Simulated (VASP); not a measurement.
# Bi (P1) in VASP: single point with PBE

Aim: the single point of Bi with PBE.

Program: VASP 6.6.1. These are calculated values, not measurements. Logs are shortened: lines on timing, memory, paths and dates and some standing lists are left out, and cuts for length are marked.

### Step 1. The cell of the first run

The typed cell holds 4 atoms: a = 9.458 Å, b = 4.729 Å, c = 4.729 Å, α = 57.30°, β = 57.30°, γ = 57.30°.

### Step 2. Single point, PBE

Contents of INCAR:

```
SYSTEM = Bi
PREC = Accurate
ENCUT = 400
EDIFF = 1E-6
ISMEAR = -1
SIGMA = 0.08
LREAL = .FALSE.
LASPH = .TRUE.
NELM = 120
ALGO = Normal
ISIF = 2
LWAVE = .FALSE.
LCHARG = .FALSE.
GGA = PE
NBANDS = 38
GGA_COMPAT = .FALSE.
```

Contents of KPOINTS:

```
regular mesh
0
G
  3 5 5
  0 0 0
```

Contents of POSCAR:

```
Bi
1.0
    4.5350000000      2.6182834708      7.8760000000
   -2.2675000000      1.3091417354      3.9380000000
    0.0000000000     -2.6182834708      3.9380000000
Bi
4
Direct
    0.1143694542      0.2289104630      0.2469491557
    0.6184498163      0.2216251011      0.2415836971
    0.3882434215      0.7775981992      0.7511465474
    0.8789372780      0.7718661767      0.7603207197
```

Potentials or basis: VASP PAW PBE potentials, release 64 (Bi_d).

Started as:

```bash
cat potpaw_PBE.64/Bi_d/POTCAR > POTCAR
mpirun -np 1 vasp_std > vasp.out
```

OUTCAR:

```text
SYSTEM = Bi
   PREC = Accurate
   ENCUT = 400
   EDIFF = 1E-6
   ISMEAR = -1
   LREAL = .FALSE.
   LASPH = .TRUE.
   NELM = 120
   ISIF = 2
   GGA = PE

 ion  position               nearest neighbor table
   1  0.114  0.229  0.247-   4 3.04   3 3.10   4 3.13   3 3.49   4 3.49   3 3.61
   2  0.618  0.222  0.242-   3 2.96   4 3.05   3 3.12   4 3.44   3 3.53   4 3.53
   3  0.388  0.778  0.751-   2 2.96   1 3.10   2 3.12   1 3.49   2 3.53   1 3.61
   4  0.879  0.772  0.760-   1 3.04   2 3.05   1 3.13   2 3.44   1 3.49   2 3.53

  LATTYP: Found a base centered monoclinic cell.
 ALAT       =     8.2998062829
 B/A-ratio  =     0.5463982948
 C/A-ratio  =     0.9463896077
 COS(beta)  =    -0.3154632026

  Lattice vectors:

 A1 = (  -2.2675000000,   1.3091417354,   3.9380000000)
 A2 = (   0.0000000000,  -2.6182834708,   3.9380000000)
 A3 = (   6.8025000000,   3.9274252062,   0.0000000000)

Analysis of symmetry for initial positions (statically):
=====================================================================
 Subroutine PRICEL returns:
 Original cell was already a primitive cell.

 Routine SETGRP: Setting up the symmetry group for a
 base centered monoclinic supercell.

 Subroutine GETGRP returns: Found  1 space group operations
 (whereof  1 operations were pure point group operations)
 out of a pool of  4 trial point group operations.

The static configuration has the point symmetry C_1 .

Analysis of symmetry for dynamics (positions and initial velocities):
=====================================================================
 Subroutine PRICEL returns:
 Original cell was already a primitive cell.

 Routine SETGRP: Setting up the symmetry group for a
 base centered monoclinic supercell.

 Subroutine GETGRP returns: Found  1 space group operations
 (whereof  1 operations were pure point group operations)
 out of a pool of  4 trial point group operations.

The dynamic configuration has the point symmetry C_1 .

 Subroutine INISYM returns: Found  1 space group operations
 (whereof  1 operations are pure point group operations),
 and found     1 'primitive' translations

----------------------------------------------------------------------------------------

                                     Primitive cell

  volume of cell :     140.2784

  direct lattice vectors                    reciprocal lattice vectors
     4.535000000  2.618283471  7.876000000     0.110253583  0.063654936  0.042322668
    -2.267500000  1.309141735  3.938000000    -0.220507166  0.127309872  0.084645336
     0.000000000 -2.618283471  3.938000000     0.000000000 -0.254619744  0.084645336

  length of vectors
     9.457960104  4.728980052  4.728980052     0.134160395  0.268320791  0.268320791

  position of ions in fractional coordinates (direct lattice)
     0.114369454  0.228910463  0.246949156
     0.618449816  0.221625101  0.241583697
     0.388243422  0.777598199  0.751146547
     0.878937278  0.771866177  0.760320720

  ion indices of the primitive-cell ions
   primitive index   ion index
                 1           1
                 2           2
                 3           3
                 4           4

----------------------------------------------------------------------------------------

 KPOINTS: regular mesh

Automatic generation of k-mesh.
 Grid dimensions read from file:
 generate k-points for:    3    5    5

 Generating k-lattice:

  Cartesian coordinates                     Fractional coordinates (reciprocal lattice)
     0.036751194  0.021218312  0.014107556     0.333333333 -0.000000000  0.000000000
    -0.044101433  0.025461974  0.016929067    -0.000000000  0.200000000  0.000000000
     0.000000000 -0.050923949  0.016929067     0.000000000  0.000000000  0.200000000

  Length of vectors
     0.044720132  0.053664158  0.053664158

  Shift w.r.t. Gamma in fractional coordinates (k-lattice)
     0.000000000  0.000000000  0.000000000

 Subroutine IBZKPT returns following result:
 ===========================================

 Found     38 irreducible k-points:

 Following reciprocal coordinates:
            Coordinates               Weight
  0.000000  0.000000  0.000000      1.000000
  0.333333  0.000000  0.000000      2.000000
 -0.000000  0.200000  0.000000      2.000000
  0.000000  0.000000 -0.200000      2.000000
  0.333333  0.200000  0.000000      2.000000
 -0.333333 -0.000000 -0.200000      2.000000
[... 16 lines left out ...]
  0.333333 -0.200000 -0.400000      2.000000
  0.000000 -0.400000  0.200000      2.000000
 [... further k-points ...]
   k-points           NKPTS =     38   k-points in BZ     NKDIM =     38   number of bands    NBANDS=     38
   number of dos      NEDOS =    301   number of ions     NIONS =      4
   total plane-waves  NPLWV =  65536
   dimension x,y,z NGX =    64 NGY =   32 NGZ =   32
   dimension x,y,z NGXF=   128 NGYF=   64 NGZF=   64
   ions per type =               4
   NGX,Y,Z   is equivalent  to a cutoff of  11.25, 11.25, 11.25 a.u.
   NGXF,Y,Z  is equivalent  to a cutoff of  22.50, 22.50, 22.50 a.u.
 SYSTEM =  Bi
   PREC   = accura    normal or accurate (medium, high low for compatibility)
   ISTART =      0    job   : 0-new  1-cont  2-samecut
   ICHARG =      2    charge: 1-file 2-atom 10-const
   ISPIN  =      1    spin polarized calculation?
   LNONCOLLINEAR =      F non collinear calculations
   LSORBIT =      F    spin-orbit coupling
   LASPH  =      T    aspherical Exc in radial PAW
   ENCUT  =  400.0 eV  29.40 Ry    5.42 a.u.  15.42  7.71  7.71*2*pi/ulx,y,z
   NELM   =    120;   NELMIN=  2; NELMDL= -5     # of ELM steps
   EDIFF  = 0.1E-05   stopping-criterion for ELM
   LREAL  =      F    real-space projection
   EDIFFG = 0.1E-04   stopping-criterion for IOM
   NSW    =      0    number of steps for IOM
   IBRION =     -1    ionic relax: 0-MD 1-quasi-New 2-CG
   NFREE  =      0    steps in history (QN), initial steepest desc. (CG)
   ISIF   =      2    stress and relaxation
   ISYM   =      2    0-nonsym 1-usesym 2-fastsym
   POTIM  = 0.5000    time-step for ionic-motion
   TEBEG  =    0.0;   TEEND  =   0.0 temperature during run
   PSTRESS=    0.0 pullay stress
   NELECT =      60.0000    total number of electrons
   NUPDOWN=      -1.0000    fix difference up-down
   EMIN   =  10.00;   EMAX   =-10.00  energy-range for DOS
   EFERMI =   0.00;   METHOD = LEGACY
   ISMEAR =    -1;   SIGMA  =   0.08  broadening in eV -4-tet -1-fermi 0-gaus
   EFERMI_NEDOS =   21; number of points for ismear=-14 and -15
   IALGO  =     38    algorithm
   IMIX   =      4    mixing-type and parameters
     AMIX     =   0.40;   BMIX     =  1.00
     AMIX_MAG =   1.60;   BMIX_MAG =  1.00
  volume/ion in A,a.u.               =      35.07       236.66
  Fermi-wavevector in a.u.,A,eV,Ry     =   1.233469  2.330919 20.700530  1.521446
  Thomas-Fermi vector in A             =   2.368198
   LORBIT       =      0    0 simple, 1 ext, 2 COOP (PROOUT), +10 PAW based schemes
   GGA     = PE    functional components
   LHFCALC =     F    Hartree Fock is set to
   AEXX    =    0.0000 exact exchange contribution
   IVDW    =     0    specifies the selected vdW correction
   LEPSILON=     F    determine dielectric tensor
   LRPA    =     F    only Hartree local field effects (RPA)
 non-spin polarized calculation
  energy-cutoff  :      400.00
  volume of cell :      140.28
 maximum number of plane-waves:      2560
 NGX is ok and might be reduce to    64

 number of electron      60.0000004 magnetization

 Free energy of the ion-electron system (eV)
  ---------------------------------------------------
  ext. energy  EPLUGINS =         0.00000000
  ---------------------------------------------------
  free energy    TOTEN  =       -15.47993146 eV

  energy without entropy =      -15.46018038  energy(sigma->0) =      -15.47005592

 E-fermi :   6.4309     XC(G=0):  -9.5459

 val. band max:        6.3467783493   @ k =   0.0000  -0.4000   0.4000
 cond. band min:       6.4522990971   @ k =  -0.3333  -0.2000  -0.4000
 fundamental gap:      0.1055207478
 Fermi energy:         6.4309223442

 k-point     1 :       0.0000    0.0000    0.0000
  band No.  band energies     occupation
      1     -16.5919      2.00000
      2     -16.5540      2.00000
      3     -16.4721      2.00000
      4     -16.4205      2.00000
      5     -16.4179      2.00000
      6     -16.4005      2.00000
[... 30 lines left out ...]
     37      12.0111      0.00000
     38      12.1065      0.00000

 k-point     2 :       0.3333    0.0000    0.0000
  band No.  band energies     occupation
      1     -16.5747      2.00000
      2     -16.5337      2.00000
      3     -16.5002      2.00000
      4     -16.4620      2.00000
      5     -16.4125      2.00000
      6     -16.4043      2.00000
[... 30 lines left out ...]
     37      11.3998      0.00000
     38      12.0313      0.00000

 k-point     3 :      -0.0000    0.2000    0.0000
  band No.  band energies     occupation
      1     -16.5665      2.00000
      2     -16.5225      2.00000
      3     -16.4871      2.00000
      4     -16.4295      2.00000
      5     -16.4104      2.00000
      6     -16.3976      2.00000
[... 30 lines left out ...]
     37      11.4401      0.00000
     38      11.8258      0.00000

 k-point     4 :       0.0000    0.0000   -0.2000
  band No.  band energies     occupation
      1     -16.5645      2.00000
      2     -16.5292      2.00000
      3     -16.5035      2.00000
      4     -16.4055      2.00000
      5     -16.3997      2.00000
      6     -16.3918      2.00000
[... 30 lines left out ...]
     37      11.4294      0.00000
     38      11.7691      0.00000
[... 703 lines left out ...]
      4     -16.4075      2.00000
      5     -16.3982      2.00000
      6     -16.3898      2.00000
[... 30 lines left out ...]
     37      11.1592      0.00000
     38      11.7526      0.00000

 k-point    23 :       0.3333   -0.2000   -0.4000
  band No.  band energies     occupation
      1     -16.5644      2.00000
      2     -16.5203      2.00000
      3     -16.4498      2.00000
      4     -16.4122      2.00000
      5     -16.3995      2.00000
      6     -16.3842      2.00000
[... 30 lines left out ...]
     37      11.2461      0.00000
     38      11.9474      0.00000

 k-point    24 :       0.0000   -0.4000    0.2000
  band No.  band energies     occupation
      1     -16.5285      2.00000
      2     -16.5048      2.00000
      3     -16.4580      2.00000
      4     -16.4014      2.00000
      5     -16.3871      2.00000
      6     -16.3814      2.00000
[... 30 lines left out ...]
     37      12.2793      0.00000
     38      12.9393      0.00000

 [... further k-points ...]

------------------------ aborting loop because EDIFF is reached ----------------------------------------

  FORCE on cell =-STRESS in cart. coord.  units (eV):
  Direction    XX          YY          ZZ          XY          YZ          ZX
  --------------------------------------------------------------------------------------
  -------------------------------------------------------------------------------------
  Total        1.2916025      2.5543176      1.9039672      0.1817214      0.8500206     -0.6356980
  in kB       14.7519200     29.1739050     21.7459867      2.0755144      9.7084322     -7.2605669
  external PRESSURE =      21.8906039 kB  Pullay stress =       0.0000000 kB

 VOLUME and BASIS-vectors are now :
 -----------------------------------------------------------------------------
  energy-cutoff  :      400.00
  volume of cell :      140.28
      direct lattice vectors                 reciprocal lattice vectors
     4.535000000  2.618283471  7.876000000     0.110253583  0.063654936  0.042322668
    -2.267500000  1.309141735  3.938000000    -0.220507166  0.127309872  0.084645336
     0.000000000 -2.618283471  3.938000000     0.000000000 -0.254619744  0.084645336

 POSITION                                       TOTAL-FORCE (eV/Angst)
 -----------------------------------------------------------------------------------
     -0.00039     -0.04746      2.77471         0.043500      0.144653      0.046449
      2.30214      1.27688      6.69503        -0.142216      0.281148      0.359116
     -0.00252      0.06780      9.07800        -0.104859     -0.446640     -0.340351
      2.23577      1.32105     12.95626         0.203575      0.020839     -0.065214
 -----------------------------------------------------------------------------------
    total drift:                               -0.000240     -0.000598     -0.000531

  FREE ENERGIE OF THE ION-ELECTRON SYSTEM (eV)
  ---------------------------------------------------
  free  energy   TOTEN  =       -15.4799314552 eV

  energy  without entropy=      -15.4601803812  energy(sigma->0) =      -15.47005592
```

Wall time 3.3 min (1 thread of Intel Xeon 8259CL, shared host); peak memory 0.27 GiB.

Results:

```
Free energy            : -15.4799 eV
Pressure               : 2.2 GPa
Largest force          : 0.571 eV/Å
Band gap on the k mesh : zero (bands 30 and 31 overlap by 0.30 eV)
```

Forces on the atoms (eV/Å):
```
Bi   0.043  0.145  0.046
Bi  -0.142  0.281  0.359
Bi  -0.105 -0.447 -0.340
Bi   0.204  0.021 -0.065
```

Levels at points of the mesh, in eV from the Fermi level:
```tsv
k point	band 28	band 29	band 30	band 31	band 32	band 33
(0.00, 0.00, 0.00)	-1.24	-1.16	-0.35	-0.28	0.46	1.02
```

Caveat: spin-orbit coupling is left out, which moves the levels of the heavy elements.

The gap in the log of VASP goes by the Fermi energy; the results here count the filled bands.